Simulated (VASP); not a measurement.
Runs of VASP 6.6.1 on Au. The structure is that of space group R-3m (No. 166), or close to it. The cells are those of the table. 

| cell | gap on the mesh (eV) | pressure (GPa) |
| --- | --- | --- |
| a = 3.977 Å, angles 33.6°, 1 atom | none | (a) |
| a = 2.597 Å, angles 82.7°, 1 atom | none | 27.8 |
| a = 3.322 Å, angles 45.7°, 1 atom | none | 33.6 |
| a = 2.653 Å, angles 75.3°, 1 atom | none | 18.3 |

Alike in all rows: task single point; level r2SCAN; potentials or basis VASP PAW PBE potentials, release 64 (Au); no spin polarisation; k mesh 22 × 22 × 22; cutoff (eV) 520; smearing gaussian 0.15 eV.

**Question.** Estimate the missing entries.

**Answer.** (a) 151.8.

Caveats: the cell stands under pressure; the PAW data sets were made with another functional, which shifts forces and pressure a little; spin-orbit coupling is left out, which moves the levels of the heavy elements.

A k mesh can miss the band edges, and the runs leave out spin-orbit coupling on Au.

A gap of «none» marks levels without a gap at the run's occupations.

Timing: 4 timed runs behind this (r2SCAN single point) needed 22 to 67 min of wall time each, on one MPI rank of Intel Xeon 8259CL. Launch command: `mpirun -np 1 vasp_std > vasp.out`. The hosts were shared with other jobs, which can slow a run.
